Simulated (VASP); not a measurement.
# MgC3 (Pmmn) in VASP: single point with PBE

Aim: the single point of MgC3 with PBE.

All numbers are computed with VASP 6.6.1; they aren't measurements. Logs are shortened: lines on timing, memory, paths and dates and some standing lists are left out, and cuts for length are marked.

## Step 1: The cell of the first run

Symmetry: Pmmn, No. 59, orthorhombic system. The conventional cell has a = 4.419 Å, b = 5.178 Å, c = 4.296 Å, α = 90.00°, β = 90.00°, γ = 90.00°. Mg (site symmetry mm2) has 10 C at 2.19 to 2.89 Å within 2.9 Å. Within 1.9 Å of C (site symmetry m) lie 2 C at 1.40 to 1.44 Å. Within 1.9 Å of C (site symmetry mm2) lie 2 C at 1.44 Å.

## Step 2: Single point, PBE

Input file INCAR:

```
SYSTEM = MgC3
ALGO = Normal ; EDIFF = 1E-6
ENCUT = 520 ; GGA = PE
ISIF = 2 ; ISMEAR = 0
LASPH = .TRUE. ; LCHARG = .FALSE.
LREAL = .FALSE. ; LWAVE = .FALSE.
NBANDS = 24 ; NELM = 100
PREC = Accurate ; SIGMA = 0.1
```

Input file KPOINTS:

```
k-points
0
G
  4 4 4
  0 0 0
```

Input file POSCAR:

```
MgC3
1.0
    5.1778237372      0.0000000000      0.0000000000
    0.0000000000      4.4191803083      0.0000000000
    0.0000000000      0.0000000000      4.2963726629
Mg C
2 6
Direct
    0.0000000000      0.0000000000      0.3106190917
    0.5000000000      0.5000000000      0.6893809083
    0.0000000000      0.3415671216     -0.0584373180
    0.0000000000      0.6584328784     -0.0584373180
    0.5000000000      0.8415671216      1.0584373180
    0.5000000000      0.1584328784      1.0584373180
    0.5000000000      0.0000000000      0.3507973957
    0.0000000000      0.5000000000      0.6492026043
```

Potentials or basis: VASP PAW PBE potentials, release 64 (Mg, C).

Started as:

```console
$ cat potpaw_PBE.64/Mg/POTCAR potpaw_PBE.64/C/POTCAR > POTCAR
$ mpirun -np 1 vasp_std > vasp.out
```

OUTCAR:

```text
SYSTEM = MgC3
   EDIFF = 1E-6
   ENCUT = 520
   GGA = PE
   ISIF = 2
   ISMEAR = 0
   LASPH = .TRUE.
   LREAL = .FALSE.
   NELM = 100
   PREC = Accurate

 ion  position               nearest neighbor table
   1  0.000  0.000  0.311-   3 2.19   4 2.19   7 2.59   7 2.59   8 2.65   8 2.65
   2  0.500  0.500  0.689-   5 2.19   6 2.19   8 2.59   8 2.59   7 2.65   7 2.65
   3  0.000  0.342  0.942-   4 1.40   8 1.44   1 2.19
   4  0.000  0.658  0.942-   3 1.40   8 1.44   1 2.19
   5  0.500  0.842  0.058-   6 1.40   7 1.44   2 2.19
   6  0.500  0.158  0.058-   5 1.40   7 1.44   2 2.19
   7  0.500  0.000  0.351-   5 1.44   6 1.44   1 2.59   1 2.59   2 2.65   2 2.65
   8  0.000  0.500  0.649-   3 1.44   4 1.44   2 2.59   2 2.59   1 2.65   1 2.65

  LATTYP: Found a simple orthorhombic cell.
 ALAT       =     4.2963726629
 B/A-ratio  =     1.0285840301
 C/A-ratio  =     1.2051616895

  Lattice vectors:

 A1 = (   0.0000000000,   0.0000000000,  -4.2963726629)
 A2 = (   0.0000000000,   4.4191803083,   0.0000000000)
 A3 = (   5.1778237372,   0.0000000000,   0.0000000000)

Analysis of symmetry for initial positions (statically):
=====================================================================
 Subroutine PRICEL returns:
 Original cell was already a primitive cell.

 Routine SETGRP: Setting up the symmetry group for a
 simple orthorhombic supercell.

 Subroutine GETGRP returns: Found  8 space group operations
 (whereof  4 operations were pure point group operations)
 out of a pool of  8 trial point group operations.

The static configuration has the point symmetry C_2v.
 The point group associated with its full space group is D_2h.

Analysis of symmetry for dynamics (positions and initial velocities):
=====================================================================
 Subroutine PRICEL returns:
 Original cell was already a primitive cell.

 Routine SETGRP: Setting up the symmetry group for a
 simple orthorhombic supercell.

 Subroutine GETGRP returns: Found  8 space group operations
 (whereof  4 operations were pure point group operations)
 out of a pool of  8 trial point group operations.

The dynamic configuration has the point symmetry C_2v.
 The point group associated with its full space group is D_2h.

 Subroutine INISYM returns: Found  8 space group operations
 (whereof  4 operations are pure point group operations),
 and found     1 'primitive' translations

----------------------------------------------------------------------------------------

                                     Primitive cell

  volume of cell :      98.3085

  direct lattice vectors                    reciprocal lattice vectors
     5.177823737  0.000000000  0.000000000     0.193131333  0.000000000  0.000000000
     0.000000000  4.419180308  0.000000000     0.000000000  0.226286309  0.000000000
     0.000000000  0.000000000  4.296372663     0.000000000  0.000000000  0.232754483

  length of vectors
     5.177823737  4.419180308  4.296372663     0.193131333  0.226286309  0.232754483

  position of ions in fractional coordinates (direct lattice)
     0.000000000  0.000000000  0.310619092
     0.500000000  0.500000000  0.689380908
     0.000000000  0.341567122  0.941562682
     0.000000000  0.658432878  0.941562682
     0.500000000  0.841567122  0.058437318
     0.500000000  0.158432878  0.058437318
     0.500000000  0.000000000  0.350797396
     0.000000000  0.500000000  0.649202604

  ion indices of the primitive-cell ions
   primitive index   ion index
                 1           1
                 2           2
                 3           3
                 4           4
                 5           5
                 6           6
                 7           7
                 8           8

----------------------------------------------------------------------------------------

 KPOINTS: k-points

Automatic generation of k-mesh.
 Grid dimensions read from file:
 generate k-points for:    4    4    4

 Generating k-lattice:

  Cartesian coordinates                     Fractional coordinates (reciprocal lattice)
     0.048282833  0.000000000  0.000000000     0.250000000  0.000000000  0.000000000
     0.000000000  0.056571577  0.000000000     0.000000000  0.250000000  0.000000000
     0.000000000  0.000000000  0.058188621     0.000000000  0.000000000  0.250000000

  Length of vectors
     0.048282833  0.056571577  0.058188621

  Shift w.r.t. Gamma in fractional coordinates (k-lattice)
     0.000000000  0.000000000  0.000000000

 Subroutine IBZKPT returns following result:
 ===========================================

 Found     27 irreducible k-points:

 Following reciprocal coordinates:
            Coordinates               Weight
  0.000000  0.000000  0.000000      1.000000
  0.250000  0.000000  0.000000      2.000000
  0.500000  0.000000  0.000000      1.000000
  0.000000  0.250000  0.000000      2.000000
  0.250000  0.250000  0.000000      4.000000
  0.500000  0.250000  0.000000      2.000000
[... 16 lines left out ...]
  0.250000  0.250000  0.500000      4.000000
  0.500000  0.250000  0.500000      2.000000
 [... further k-points ...]
   k-points           NKPTS =     27   k-points in BZ     NKDIM =     27   number of bands    NBANDS=     24
   number of dos      NEDOS =    301   number of ions     NIONS =      8
   total plane-waves  NPLWV =  46080
   dimension x,y,z NGX =    40 NGY =   36 NGZ =   32
   dimension x,y,z NGXF=    80 NGYF=   72 NGZF=   64
   ions per type =               2   6
   NGX,Y,Z   is equivalent  to a cutoff of  12.84, 13.54, 12.38 a.u.
   NGXF,Y,Z  is equivalent  to a cutoff of  25.69, 27.09, 24.76 a.u.
 SYSTEM =  MgC3
   PREC   = accura    normal or accurate (medium, high low for compatibility)
   ISTART =      0    job   : 0-new  1-cont  2-samecut
   ICHARG =      2    charge: 1-file 2-atom 10-const
   ISPIN  =      1    spin polarized calculation?
   LNONCOLLINEAR =      F non collinear calculations
   LSORBIT =      F    spin-orbit coupling
   LASPH  =      T    aspherical Exc in radial PAW
   ENCUT  =  520.0 eV  38.22 Ry    6.18 a.u.   9.63  8.22  7.99*2*pi/ulx,y,z
   NELM   =    100;   NELMIN=  2; NELMDL= -5     # of ELM steps
   EDIFF  = 0.1E-05   stopping-criterion for ELM
   LREAL  =      F    real-space projection
   EDIFFG = 0.1E-04   stopping-criterion for IOM
   NSW    =      0    number of steps for IOM
   IBRION =     -1    ionic relax: 0-MD 1-quasi-New 2-CG
   NFREE  =      0    steps in history (QN), initial steepest desc. (CG)
   ISIF   =      2    stress and relaxation
   ISYM   =      2    0-nonsym 1-usesym 2-fastsym
   POTIM  = 0.5000    time-step for ionic-motion
   TEBEG  =    0.0;   TEEND  =   0.0 temperature during run
   PSTRESS=    0.0 pullay stress
   NELECT =      28.0000    total number of electrons
   NUPDOWN=      -1.0000    fix difference up-down
   EMIN   =  10.00;   EMAX   =-10.00  energy-range for DOS
   EFERMI =   0.00;   METHOD = LEGACY
   ISMEAR =     0;   SIGMA  =   0.10  broadening in eV -4-tet -1-fermi 0-gaus
   EFERMI_NEDOS =   21; number of points for ismear=-14 and -15
   IALGO  =     38    algorithm
   IMIX   =      4    mixing-type and parameters
     AMIX     =   0.40;   BMIX     =  1.00
     AMIX_MAG =   1.60;   BMIX_MAG =  1.00
  volume/ion in A,a.u.               =      12.29        82.93
  Fermi-wavevector in a.u.,A,eV,Ry     =   1.077119  2.035461 15.785293  1.160186
  Thomas-Fermi vector in A             =   2.213022
   LORBIT       =      0    0 simple, 1 ext, 2 COOP (PROOUT), +10 PAW based schemes
   GGA     = PE    functional components
   LHFCALC =     F    Hartree Fock is set to
   AEXX    =    0.0000 exact exchange contribution
   IVDW    =     0    specifies the selected vdW correction
   LEPSILON=     F    determine dielectric tensor
   LRPA    =     F    only Hartree local field effects (RPA)
 non-spin polarized calculation
 Gauss-broadening in eV      SIGMA  =   0.10
  energy-cutoff  :      520.00
  volume of cell :       98.31
 maximum number of plane-waves:      2680
 NGX is ok and might be reduce to    40

 number of electron      28.0000000 magnetization

 Free energy of the ion-electron system (eV)
  ---------------------------------------------------
  ext. energy  EPLUGINS =         0.00000000
  ---------------------------------------------------
  free energy    TOTEN  =       -48.17261733 eV

  energy without entropy =      -48.17261406  energy(sigma->0) =      -48.17261570

 E-fermi :   3.0614     XC(G=0):  -9.5521

 val. band max:        2.7844691649   @ k =   0.0000   0.5000   0.5000
 cond. band min:       3.3384485206   @ k =   0.0000   0.5000   0.5000
 fundamental gap:      0.5539793558
 Fermi energy:         3.0613649333

 k-point     1 :       0.0000    0.0000    0.0000
  band No.  band energies     occupation
      1     -15.1694      2.00000
      2     -14.7659      2.00000
      3      -4.5780      2.00000
      4      -4.2944      2.00000
      5      -3.8828      2.00000
      6      -3.6665      2.00000
[... 16 lines left out ...]
     23      10.4624      0.00000
     24      10.8755      0.00000

 k-point     2 :       0.2500    0.0000    0.0000
  band No.  band energies     occupation
      1     -15.1086      2.00000
      2     -14.8228      2.00000
      3      -4.4157      2.00000
      4      -4.2617      2.00000
      5      -4.1175      2.00000
      6      -3.6032      2.00000
[... 16 lines left out ...]
     23       9.5007      0.00000
     24      11.3004      0.00000

 k-point     3 :       0.5000    0.0000    0.0000
  band No.  band energies     occupation
      1     -14.9638      2.00000
      2     -14.9638      2.00000
      3      -4.2534      2.00000
      4      -4.2534      2.00000
      5      -3.9867      2.00000
      6      -3.9867      2.00000
[... 16 lines left out ...]
     23       9.9639      0.00000
     24       9.9639      0.00000

 k-point     4 :       0.0000    0.2500    0.0000
  band No.  band energies     occupation
      1     -15.0941      2.00000
      2     -14.8064      2.00000
      3      -4.9512      2.00000
      4      -4.5870      2.00000
      5      -4.1095      2.00000
      6      -3.8628      2.00000
[... 16 lines left out ...]
     23      11.2158      0.00000
     24      11.7421      0.00000

 k-point     5 :       0.2500    0.2500    0.0000
  band No.  band energies     occupation
      1     -15.0480      2.00000
      2     -14.8441      2.00000
      3      -5.0066      2.00000
      4      -4.7595      2.00000
      5      -4.0852      2.00000
      6      -3.9771      2.00000
[... 16 lines left out ...]
     23      10.3627      0.00000
     24      11.9109      0.00000

 k-point     6 :       0.5000    0.2500    0.0000
  band No.  band energies     occupation
      1     -14.9418      2.00000
      2     -14.9418      2.00000
      3      -4.9963      2.00000
      4      -4.9963      2.00000
      5      -4.0268      2.00000
      6      -4.0268      2.00000
[... 16 lines left out ...]
     23      10.4577      0.00000
     24      10.4577      0.00000
[... 379 lines left out ...]
 k-point    21 :       0.5000    0.0000    0.5000
  band No.  band energies     occupation
      1     -14.9059      2.00000
      2     -14.9059      2.00000
      3      -5.5223      2.00000
      4      -5.5223      2.00000
      5      -3.8141      2.00000
      6      -3.8141      2.00000
[... 16 lines left out ...]
     23      11.4654      0.00000
     24      11.4654      0.00000

 k-point    22 :       0.0000    0.2500    0.5000
  band No.  band energies     occupation
      1     -14.9946      2.00000
      2     -14.8012      2.00000
      3      -5.6124      2.00000
      4      -5.2379      2.00000
      5      -4.3823      2.00000
      6      -3.7783      2.00000
[... 16 lines left out ...]
     23      12.0127      0.00000
     24      12.0169      0.00000

 k-point    23 :       0.2500    0.2500    0.5000
  band No.  band energies     occupation
      1     -14.9617      2.00000
      2     -14.8245      2.00000
      3      -5.5020      2.00000
      4      -5.2708      2.00000
      5      -4.5512      2.00000
      6      -4.0305      2.00000
[... 16 lines left out ...]
     23      11.7819      0.00000
     24      11.8589      0.00000

 k-point    24 :       0.5000    0.2500    0.5000
  band No.  band energies     occupation
      1     -14.8883      2.00000
      2     -14.8883      2.00000
      3      -5.3456      2.00000
      4      -5.3456      2.00000
      5      -4.4787      2.00000
      6      -4.4787      2.00000
[... 16 lines left out ...]
     23      11.6155      0.00000
     24      11.6155      0.00000

 [... further k-points ...]

------------------------ aborting loop because EDIFF is reached ----------------------------------------

  FORCE on cell =-STRESS in cart. coord.  units (eV):
  Direction    XX          YY          ZZ          XY          YZ          ZX
  --------------------------------------------------------------------------------------
  -------------------------------------------------------------------------------------
  Total        0.1079202      0.1258280      0.3150757      0.0000000      0.0000000      0.0000000
  in kB        1.7588248      2.0506755      5.1349300      0.0000000      0.0000000      0.0000000
  external PRESSURE =       2.9814768 kB  Pullay stress =       0.0000000 kB

 VOLUME and BASIS-vectors are now :
 -----------------------------------------------------------------------------
  energy-cutoff  :      520.00
  volume of cell :       98.31
      direct lattice vectors                 reciprocal lattice vectors
     5.177823737  0.000000000  0.000000000     0.193131333  0.000000000  0.000000000
     0.000000000  4.419180308  0.000000000     0.000000000  0.226286309  0.000000000
     0.000000000  0.000000000  4.296372663     0.000000000  0.000000000  0.232754483

 POSITION                                       TOTAL-FORCE (eV/Angst)
 -----------------------------------------------------------------------------------
      0.00000      0.00000      1.33454         0.000000      0.000000     -0.010227
      2.58891      2.20959      2.96184         0.000000      0.000000      0.010227
      0.00000      1.50945      4.04530         0.000000     -0.155081      0.108811
      0.00000      2.90973      4.04530         0.000000      0.155081      0.108811
      2.58891      3.71904      0.25107         0.000000     -0.155081     -0.108811
      2.58891      0.70014      0.25107         0.000000      0.155081     -0.108811
      2.58891      0.00000      1.50716         0.000000      0.000000      0.207213
      0.00000      2.20959      2.78922         0.000000      0.000000     -0.207213
 -----------------------------------------------------------------------------------
    total drift:                                0.000000      0.000000     -0.000000

  FREE ENERGIE OF THE ION-ELECTRON SYSTEM (eV)
  ---------------------------------------------------
  free  energy   TOTEN  =       -48.1726173279 eV

  energy  without entropy=      -48.1726140626  energy(sigma->0) =      -48.17261570
```

It took 31 s on 1 thread of Intel Xeon 8481C, shared host; peak memory 0.22 GiB.

Results:

* Free energy: -48.1726 eV
* Pressure: 0.3 GPa
* Largest force: 0.207 eV/Å
* Band gap on the k mesh: 0.55 eV

Forces in eV/Å, atoms in the order of the input:
```
Mg   0.000  0.000 -0.010
Mg   0.000  0.000  0.010
C    0.000 -0.155  0.109
C    0.000  0.155  0.109
C    0.000 -0.155 -0.109
C    0.000  0.155 -0.109
C    0.000  0.000  0.207
C    0.000  0.000 -0.207
```

Stress tensor (GPa, compression positive):
```
0.18 0.00 0.00
0.00 0.21 0.00
0.00 0.00 0.51
```

A k mesh can miss the band edges.
